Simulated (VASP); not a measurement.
# Si8AsO16 (a cell with a defect) in VASP: notebook, part 2 of 2

VASP 6.6.1. Earlier steps stand in the parts before.

### Step 3. Single point, PBEsol, collinear spin

INCAR

```
  PREC = Accurate
  ENCUT = 520
  EDIFF = 1E-6
  ISMEAR = -1
  SIGMA = 0.02
  LREAL = False
  LASPH = True
  NELM = 200
  ALGO = Normal
  ISIF = 2
  LWAVE = False
  LCHARG = False
  ISPIN = 2
  MAGMOM = 0 0 0 0 0 0 0 0 0 0 0 0 0 0 0 0 0 0 0 0 0 0 0 0 1.58
  LORBIT = 11
  GGA = PS
  NBANDS = 88
  GGA_COMPAT = False
```

KPOINTS

```
regular mesh
0
Gamma
  1 1 1
```

POSCAR

```
Si8AsO16
1.0
   -4.9501000000     -4.9501000000      0.0000000000
    4.9501000000     -4.9501000000      0.0000000000
    0.0000000000      0.0000000000      6.8760000000
Si O As
8 16 1
Direct
    0.2219812731      0.5148521242      0.0066198371
    0.0253373669      0.2015657259      0.2258925247
    0.8182175108      0.4872175310      0.4973394415
   -0.0056836226      0.7981558958      0.7612351658
    0.6728076200     -0.0086456839     -0.0071189645
    0.5066162300      0.7138207309      0.2858598022
    0.2795050605     -0.0013238116      0.5126663758
    0.5014122947      0.3083069029      0.7468712914
    0.3348998000      0.5656391790      0.2019856021
    0.9701591887      0.3434524555      0.3995994764
    0.7036554817      0.3988652754      0.6808646015
    0.0735721501      0.6860256358      0.9498301338
    0.9546142502      0.6551271691      0.5816311809
    0.6679098402      0.5480189289      0.3314605876
    0.0955710996      0.3186637644      0.0380968586
    0.3567745096      0.4741535525      0.8174245201
    0.8344821317      0.0686036646      0.1569867656
    0.3865404739      0.7965224945      0.4779783304
    0.1392125412      0.9667214804      0.6974352821
    0.5472027838      0.1729814549      0.9329348458
    0.4109557383      0.1815924931      0.5719006690
    0.1814753237      0.0507173592      0.3037878127
    0.5333142765      0.8299723238      0.0766623037
    0.7913400739      0.9003190845      0.8148103549
   -0.2526438860      0.9710578574      0.4239283013
```

Potentials or basis: VASP PAW PBE potentials, release 64 (Si, O, As).

Started as:

```sh
> cat potpaw_PBE.64/Si/POTCAR potpaw_PBE.64/O/POTCAR potpaw_PBE.64/As/POTCAR > POTCAR
> mpirun -np 1 vasp_gam > vasp.out
```

OUTCAR:

```text
PREC = Accurate
   ENCUT = 520
   EDIFF = 1E-6
   ISMEAR = -1
   LREAL = False
   LASPH = True
   NELM = 200
   ISIF = 2
   ISPIN = 2
   LORBIT = 11
   GGA = PS

 ion  position               nearest neighbor table
   1  0.222  0.515  0.007-   9 1.60  16 1.63  12 1.63  15 1.65   2 3.00   8 3.02   4 3.05   6 3.10

   2  0.025  0.202  0.226-  10 1.60  15 1.61  22 1.61  17 1.70  25 2.87   1 3.00   7 3.01   3 3.10

   3  0.818  0.487  0.497-  14 1.61  10 1.61  11 1.62  13 1.62   6 3.06   8 3.07   4 3.09   2 3.10
[... 11 lines left out ...]
   9  0.335  0.566  0.202-   1 1.60   6 1.69
  10  0.970  0.343  0.400-   2 1.60   3 1.61
  11  0.704  0.399  0.681-   8 1.62   3 1.62
  12  0.074  0.686  0.950-   4 1.61   1 1.63
  13  0.955  0.655  0.582-   4 1.61   3 1.62
  14  0.668  0.548  0.331-   3 1.61   6 1.65
[... 432 lines left out ...]
      1.57684     -8.23777      6.82705         0.050149     -0.004904      0.010757
      1.02568     -6.04129      1.96557         0.003797     -0.057471      0.047617
[... 17 lines left out ...]
      0.53946     -8.37388      5.60264         0.140207     -0.183160     -0.088523
      1.10735     -8.50632      2.91493        -0.125473      0.011738      0.106105
 -----------------------------------------------------------------------------------
    total drift:                               -0.000413      0.001121      0.000256

  FREE ENERGIE OF THE ION-ELECTRON SYSTEM (eV)
  ---------------------------------------------------
  free  energy   TOTEN  =      -197.1518136940 eV

  energy  without entropy=     -197.1518136940  energy(sigma->0) =     -197.15181369

 total charge

# of ion       s       p       d       tot
------------------------------------------
    1        0.649   0.991   0.000   1.640
    2        0.649   0.993   0.000   1.641
    3        0.651   1.014   0.000   1.664
    4        0.652   1.007   0.000   1.658
    5        0.656   1.006   0.000   1.662
    6        0.625   0.927   0.000   1.552
[... 17 lines left out ...]
   24        1.550   3.674   0.000   5.224
   25        1.329   1.343   0.034   2.706
--------------------------------------------------
tot         31.279  67.979   0.034  99.292

 magnetization (x)

# of ion       s       p       d       tot
------------------------------------------
    1        0.000  -0.000   0.000   0.000
    2       -0.000   0.001   0.000   0.001
    3       -0.000   0.000   0.000   0.000
    4       -0.000  -0.000   0.000  -0.001
    5        0.000  -0.000   0.000  -0.000
    6       -0.001  -0.003   0.000  -0.004
[... 17 lines left out ...]
   24       -0.000  -0.001   0.000  -0.002
   25        0.007   0.415   0.001   0.423
--------------------------------------------------
tot          0.010   0.521   0.001   0.532
```

OSZICAR:

```text
N       E                     dE             d eps       ncg     rms          rms(c)
DAV:   1     0.120565596603E+04    0.12057E+04   -0.77991E+04   360   0.146E+03
DAV:   2    -0.114387496531E+03   -0.13200E+04   -0.12795E+04   464   0.355E+02
DAV:   3    -0.218413061590E+03   -0.10403E+03   -0.10295E+03   416   0.106E+02
DAV:   4    -0.220292084376E+03   -0.18790E+01   -0.18732E+01   440   0.154E+01
DAV:   5    -0.220323897461E+03   -0.31813E-01   -0.31791E-01   424   0.200E+00    0.399E+01
DAV:   6    -0.197374683848E+03    0.22949E+02   -0.93174E+01   416   0.321E+01    0.195E+01
DAV:   7    -0.197255300116E+03    0.11938E+00   -0.36884E+00   416   0.621E+00    0.730E+00
DAV:   8    -0.197139940947E+03    0.11536E+00   -0.24364E-01   440   0.207E+00    0.283E+00
DAV:   9    -0.197141795977E+03   -0.18550E-02   -0.69233E-02   416   0.118E+00    0.753E-01
DAV:  10    -0.197147183029E+03   -0.53871E-02   -0.88233E-03   432   0.395E-01    0.376E-01
DAV:  11    -0.197150046447E+03   -0.28634E-02   -0.28265E-03   408   0.216E-01    0.205E-01
DAV:  12    -0.197151322757E+03   -0.12763E-02   -0.68542E-04   432   0.113E-01    0.767E-02
DAV:  13    -0.197151741708E+03   -0.41895E-03   -0.31828E-04   432   0.675E-02    0.246E-02
DAV:  14    -0.197151788399E+03   -0.46691E-04   -0.38192E-05   432   0.242E-02    0.199E-02
DAV:  15    -0.197151808180E+03   -0.19781E-04   -0.14159E-05   400   0.135E-02    0.820E-03
DAV:  16    -0.197151813426E+03   -0.52461E-05   -0.55872E-06   400   0.867E-03    0.281E-03
DAV:  17    -0.197151813694E+03   -0.26813E-06   -0.50670E-07   320   0.341E-03
   1 F= -.19715181E+03 E0= -.19715181E+03  d E =-.596743E-11  mag=     1.0000
```

Wall time 2.6 min (1 thread of Intel Xeon 8481C, shared host); peak memory 0.49 GiB.

Results:

```yaml
Free_energy: -197.1518 eV
Pressure: 3.2 GPa
Largest_force: 0.286 eV/Å
Net_moment: 1.00 μB per cell
Site_moments: Si +0.00, -0.00 (each value once); O -0.00, +0.00, +0.03, +0.02, +0.01 (each value once); As +0.42 μB
Valence_electrons_inside_the_program's_atomic_spheres: Si 1.64, 1.66, 1.55, 1.65 (each value once); O 5.21, 5.24, 5.23, 5.22, 5.17, 5.19 (each value once); As 2.71
```

Forces in eV/Å, atoms in the order of the input:
```
Si   0.015  0.005 -0.012
Si  -0.080  0.027  0.018
Si  -0.025 -0.138  0.033
Si  -0.013 -0.037 -0.027
Si   0.050 -0.005  0.011
Si   0.004 -0.057  0.048
Si   0.041  0.010  0.001
Si   0.012  0.037 -0.005
O    0.004 -0.002  0.011
O    0.117  0.067  0.087
O   -0.045  0.017 -0.069
O    0.022 -0.017 -0.012
O   -0.011  0.019 -0.053
O    0.027  0.012 -0.007
O   -0.019  0.002 -0.009
O    0.007 -0.010 -0.013
O   -0.129  0.252  0.040
O   -0.010  0.022 -0.054
O    0.009 -0.004  0.012
O   -0.001  0.001 -0.005
O    0.012 -0.034 -0.004
O   -0.002 -0.022 -0.013
O    0.001  0.027  0.003
O    0.140 -0.183 -0.089
As  -0.125  0.012  0.106
```

Caveat: the k points lie up to 0.91 Å⁻¹ apart, too coarse for converged energies, forces and pressures; the PAW data sets were made with another functional, which shifts forces and pressure a little.
